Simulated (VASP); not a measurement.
# Ti3Si (Fm-3m) in VASP: single point with PBEsol

Aim: the single point of Ti3Si with PBEsol.

Everything below comes from runs of VASP 6.6.1. Logs are shortened: lines on timing, memory, paths and dates and some standing lists are left out, and cuts for length are marked.

### 1 The cell of the first run

Symmetry: Fm-3m, No. 225, cubic system. Conventional cell: a = 6.289 Å, b = 6.289 Å, c = 6.289 Å, α = 90.00°, β = 90.00°, γ = 90.00°. Within 3.6 Å of Ti (site symmetry -43m) lie 10 Ti at 2.72 to 3.14 Å and 4 Si at 2.72 Å. Ti (site symmetry m-3m) has 8 Ti at 2.72 Å and 6 Si at 3.14 Å within 3.6 Å. Si (site symmetry m-3m) has 14 Ti at 2.72 to 3.14 Å within 3.6 Å.

### 2 Single point, PBEsol, collinear spin

File INCAR:

```
SYSTEM = Ti3Si
PREC = Accurate ; ENCUT = 500
EDIFF = 1E-6 ; ISMEAR = 0
SIGMA = 0.1 ; LREAL = .False.
LASPH = .True. ; NELM = 200
ALGO = Normal ; ISIF = 2
LWAVE = .False. ; LCHARG = .False.
ISPIN = 2 ; MAGMOM = 0 0 1 0
LORBIT = 11 ; LMAXMIX = 4
GGA = PS ; NBANDS = 32
GGA_COMPAT = .False.
```

File KPOINTS:

```
regular mesh
0
Gamma
  6 6 6
  0 0 0
```

File POSCAR:

```
Ti3Si
1.0
    0.0000000000      3.1443560000      3.1443560000
    3.1443560000      0.0000000000      3.1443560000
    3.1443560000      3.1443560000      0.0000000000
Ti Si
3 1
Direct
    0.7500000000      0.7500000000      0.7500000000
    0.2500000000      0.2500000000      0.2500000000
    0.0000000000      0.0000000000      0.0000000000
    0.5000000000      0.5000000000      0.5000000000
```

Potentials or basis: VASP PAW PBE potentials, release 64 (Ti_sv, Si).

The run is started by

```bash
cat potpaw_PBE.64/Ti_sv/POTCAR potpaw_PBE.64/Si/POTCAR > POTCAR
mpirun -np 1 vasp_std > vasp.out
```

OUTCAR:

```text
SYSTEM = Ti3Si
   PREC = Accurate
   ENCUT = 500
   EDIFF = 1E-6
   ISMEAR = 0
   LREAL = .False.
   LASPH = .True.
   NELM = 200
   ISIF = 2
   ISPIN = 2
   LORBIT = 11
   GGA = PS

 ion  position               nearest neighbor table
   1  0.750  0.750  0.750-   4 2.72   4 2.72   4 2.72   3 2.72   4 2.72   3 2.72   3 2.72   3 2.72

   2  0.250  0.250  0.250-   3 2.72   3 2.72   3 2.72   3 2.72   4 2.72   4 2.72   4 2.72   4 2.72

   3  0.000  0.000  0.000-   1 2.72   1 2.72   1 2.72   1 2.72   2 2.72   2 2.72   2 2.72   2 2.72

   4  0.500  0.500  0.500-   2 2.72   2 2.72   2 2.72   1 2.72   2 2.72   1 2.72   1 2.72   1 2.72

  LATTYP: Found a face centered cubic cell.
 ALAT       =     6.2887120000

  Lattice vectors:

 A1 = (   0.0000000000,   3.1443560000,   3.1443560000)
 A2 = (   3.1443560000,   0.0000000000,   3.1443560000)
 A3 = (   3.1443560000,   3.1443560000,   0.0000000000)

Analysis of symmetry for initial positions (statically):
=====================================================================
 Subroutine PRICEL returns:
 Original cell was already a primitive cell.

 Routine SETGRP: Setting up the symmetry group for a
 face centered cubic supercell.

 Subroutine GETGRP returns: Found 48 space group operations
 (whereof 48 operations were pure point group operations)
 out of a pool of 48 trial point group operations.

The static configuration has the point symmetry O_h .

Analysis of symmetry for dynamics (positions and initial velocities):
=====================================================================
 Subroutine PRICEL returns:
 Original cell was already a primitive cell.

 Routine SETGRP: Setting up the symmetry group for a
 face centered cubic supercell.

 Subroutine GETGRP returns: Found 48 space group operations
 (whereof 48 operations were pure point group operations)
 out of a pool of 48 trial point group operations.

The dynamic configuration has the point symmetry O_h .

Analysis of structural, dynamic, and magnetic symmetry:
=====================================================================
 Subroutine PRICEL returns:
 Original cell was already a primitive cell.

 Routine SETGRP: Setting up the symmetry group for a
 face centered cubic supercell.

 Subroutine GETGRP returns: Found 48 space group operations
 (whereof 48 operations were pure point group operations)
 out of a pool of 48 trial point group operations.

The overall configuration has the point symmetry O_h .

 Subroutine INISYM returns: Found 48 space group operations
 (whereof 48 operations are pure point group operations),
 and found     1 'primitive' translations

----------------------------------------------------------------------------------------

                                     Primitive cell

  volume of cell :      62.1763

  direct lattice vectors                    reciprocal lattice vectors
     0.000000000  3.144356000  3.144356000    -0.159015073  0.159015073  0.159015073
     3.144356000  0.000000000  3.144356000     0.159015073 -0.159015073  0.159015073
     3.144356000  3.144356000  0.000000000     0.159015073  0.159015073 -0.159015073

  length of vectors
     4.446790900  4.446790900  4.446790900     0.275422186  0.275422186  0.275422186

  position of ions in fractional coordinates (direct lattice)
     0.750000000  0.750000000  0.750000000
     0.250000000  0.250000000  0.250000000
     0.000000000  0.000000000  0.000000000
     0.500000000  0.500000000  0.500000000

  ion indices of the primitive-cell ions
   primitive index   ion index
                 1           1
                 2           2
                 3           3
                 4           4

----------------------------------------------------------------------------------------

 KPOINTS: regular mesh

Automatic generation of k-mesh.
 Grid dimensions read from file:
 generate k-points for:    6    6    6

 Generating k-lattice:

  Cartesian coordinates                     Fractional coordinates (reciprocal lattice)
    -0.026502512  0.026502512  0.026502512     0.166666667  0.000000000  0.000000000
     0.026502512 -0.026502512  0.026502512     0.000000000  0.166666667  0.000000000
     0.026502512  0.026502512 -0.026502512     0.000000000  0.000000000  0.166666667

  Length of vectors
     0.045903698  0.045903698  0.045903698

  Shift w.r.t. Gamma in fractional coordinates (k-lattice)
     0.000000000  0.000000000  0.000000000

 Subroutine IBZKPT returns following result:
 ===========================================

 Found     16 irreducible k-points:

 Following reciprocal coordinates:
            Coordinates               Weight
  0.000000  0.000000  0.000000      1.000000
  0.166667  0.000000  0.000000      8.000000
  0.333333  0.000000  0.000000      8.000000
  0.500000  0.000000  0.000000      4.000000
  0.166667  0.166667  0.000000      6.000000
  0.333333  0.166667  0.000000     24.000000
[... 8 lines left out ...]
 -0.333333  0.333333  0.166667     24.000000
 -0.333333  0.500000  0.166667     12.000000
   k-points           NKPTS =     16   k-points in BZ     NKDIM =     16   number of bands    NBANDS=     32
   number of dos      NEDOS =    301   number of ions     NIONS =      4
   total plane-waves  NPLWV =  32768
   dimension x,y,z NGX =    32 NGY =   32 NGZ =   32
   dimension x,y,z NGXF=    64 NGYF=   64 NGZF=   64
   ions per type =               3   1
   NGX,Y,Z   is equivalent  to a cutoff of  11.96, 11.96, 11.96 a.u.
   NGXF,Y,Z  is equivalent  to a cutoff of  23.93, 23.93, 23.93 a.u.
 SYSTEM =  Ti3Si
   PREC   = accura    normal or accurate (medium, high low for compatibility)
   ISTART =      0    job   : 0-new  1-cont  2-samecut
   ICHARG =      2    charge: 1-file 2-atom 10-const
   ISPIN  =      2    spin polarized calculation?
   LNONCOLLINEAR =      F non collinear calculations
   LSORBIT =      F    spin-orbit coupling
   LASPH  =      T    aspherical Exc in radial PAW
   ENCUT  =  500.0 eV  36.75 Ry    6.06 a.u.   8.11  8.11  8.11*2*pi/ulx,y,z
   NELM   =    200;   NELMIN=  2; NELMDL= -5     # of ELM steps
   EDIFF  = 0.1E-05   stopping-criterion for ELM
   LREAL  =      F    real-space projection
   EDIFFG = 0.1E-04   stopping-criterion for IOM
   NSW    =      0    number of steps for IOM
   IBRION =     -1    ionic relax: 0-MD 1-quasi-New 2-CG
   NFREE  =      0    steps in history (QN), initial steepest desc. (CG)
   ISIF   =      2    stress and relaxation
   ISYM   =      2    0-nonsym 1-usesym 2-fastsym
   POTIM  = 0.5000    time-step for ionic-motion
   TEBEG  =    0.0;   TEEND  =   0.0 temperature during run
   PSTRESS=    0.0 pullay stress
   NELECT =      40.0000    total number of electrons
   NUPDOWN=      -1.0000    fix difference up-down
   EMIN   =  10.00;   EMAX   =-10.00  energy-range for DOS
   EFERMI =   0.00;   METHOD = LEGACY
   ISMEAR =     0;   SIGMA  =   0.10  broadening in eV -4-tet -1-fermi 0-gaus
   EFERMI_NEDOS =   21; number of points for ismear=-14 and -15
   IALGO  =     38    algorithm
   IMIX   =      4    mixing-type and parameters
     AMIX     =   0.40;   BMIX     =  1.00
     AMIX_MAG =   1.60;   BMIX_MAG =  1.00
  volume/ion in A,a.u.               =      15.54       104.90
  Fermi-wavevector in a.u.,A,eV,Ry     =   1.413253  2.670660 27.174683  1.997283
  Thomas-Fermi vector in A             =   2.534917
   LORBIT       =     11    0 simple, 1 ext, 2 COOP (PROOUT), +10 PAW based schemes
   GGA     = PS    functional components
   LHFCALC =     F    Hartree Fock is set to
   AEXX    =    0.0000 exact exchange contribution
   IVDW    =     0    specifies the selected vdW correction
   LEPSILON=     F    determine dielectric tensor
   LRPA    =     F    only Hartree local field effects (RPA)
 spin polarized calculation
 Gauss-broadening in eV      SIGMA  =   0.10
  energy-cutoff  :      500.00
  volume of cell :       62.18
 maximum number of plane-waves:      1596
   NGX = 17   NGY = 17   NGZ = 17

 number of electron      40.0000021 magnetization       1.4868462

 Free energy of the ion-electron system (eV)
  ---------------------------------------------------
  ext. energy  EPLUGINS =         0.00000000
  ---------------------------------------------------
  free energy    TOTEN  =       -32.23550828 eV

  energy without entropy =      -32.22092851  energy(sigma->0) =      -32.22821840

 E-fermi :   9.2281     XC(G=0): -11.8578

 val. band max:        9.1999527441   @ k =   0.1667   0.0000   0.0000
 cond. band min:       9.2460427812   @ k =   0.3333   0.0000   0.0000
 fundamental gap:      0.0460900371
 Fermi energy:         9.2281248054

 spin component 1

 k-point     1 :       0.0000    0.0000    0.0000
  band No.  band energies     occupation
      1     -47.2262      1.00000
      2     -47.0884      1.00000
      3     -46.9581      1.00000
      4     -23.6851      1.00000
      5     -23.6851      1.00000
      6     -23.6851      1.00000
[... 549 lines left out ...]
     31      12.7519      0.00000
     32      15.1710      0.00000
 Fermi energy:         9.2281248054

 spin component 2

 k-point     1 :       0.0000    0.0000    0.0000
  band No.  band energies     occupation
      1     -47.0155      1.00000
      2     -46.9423      1.00000
      3     -46.3152      1.00000
      4     -23.4355      1.00000
      5     -23.4355      1.00000
      6     -23.4355      1.00000
[... 549 lines left out ...]
     31      13.2428      0.00000
     32      15.3584      0.00000

------------------------ aborting loop because EDIFF is reached ----------------------------------------

  FORCE on cell =-STRESS in cart. coord.  units (eV):
  Direction    XX          YY          ZZ          XY          YZ          ZX
  --------------------------------------------------------------------------------------
  -------------------------------------------------------------------------------------
  Total       -1.8084670     -1.8084670     -1.8084670      0.0000000     -0.0000000     -0.0000000
  in kB      -46.6010875    -46.6010875    -46.6010875      0.0000000     -0.0000000     -0.0000000
  external PRESSURE =     -46.6010875 kB  Pullay stress =       0.0000000 kB

 VOLUME and BASIS-vectors are now :
 -----------------------------------------------------------------------------
  energy-cutoff  :      500.00
  volume of cell :       62.18
      direct lattice vectors                 reciprocal lattice vectors
     0.000000000  3.144356000  3.144356000    -0.159015073  0.159015073  0.159015073
     3.144356000  0.000000000  3.144356000     0.159015073 -0.159015073  0.159015073
     3.144356000  3.144356000  0.000000000     0.159015073  0.159015073 -0.159015073

 POSITION                                       TOTAL-FORCE (eV/Angst)
 -----------------------------------------------------------------------------------
      4.71653      4.71653      4.71653         0.000000     -0.000000     -0.000000
      1.57218      1.57218      1.57218         0.000000      0.000000      0.000000
      0.00000      0.00000      0.00000        -0.000000      0.000000     -0.000000
      3.14436      3.14436      3.14436        -0.000000      0.000000     -0.000000
 -----------------------------------------------------------------------------------
    total drift:                               -0.000000     -0.000000      0.000000

  FREE ENERGIE OF THE ION-ELECTRON SYSTEM (eV)
  ---------------------------------------------------
  free  energy   TOTEN  =       -32.2355082822 eV

  energy  without entropy=      -32.2209285088  energy(sigma->0) =      -32.22821840

 total charge

# of ion       s       p       d       tot
------------------------------------------
    1        2.203   6.146   1.984  10.332
    2        2.203   6.146   1.984  10.332
    3        2.253   6.088   2.081  10.422
    4        0.721   0.884   0.000   1.605
--------------------------------------------------
tot          7.379  19.264   6.048  32.691

 magnetization (x)

# of ion       s       p       d       tot
------------------------------------------
    1        0.001   0.027   0.147   0.176
    2        0.001   0.027   0.147   0.176
    3        0.010   0.023   0.784   0.817
    4       -0.004  -0.019   0.000  -0.023
--------------------------------------------------
tot          0.008   0.058   1.079   1.146
```

Wall time 44 s (1 thread of Intel Xeon 8481C, shared host); peak memory 0.22 GiB.

What came out:

```
Free energy                                           : -32.2355 eV
Pressure                                              : -4.7 GPa
Net moment                                            : 1.49 μB per cell
Site moments                                          : Ti +0.18, +0.82 (each value once); Si -0.02 μB
Valence electrons inside the program's atomic spheres : Ti 10.33, 10.42 (each value once); Si 1.60
```

Caveat: the cell stands under tension; the PAW data sets were made with another functional, which shifts forces and pressure a little.
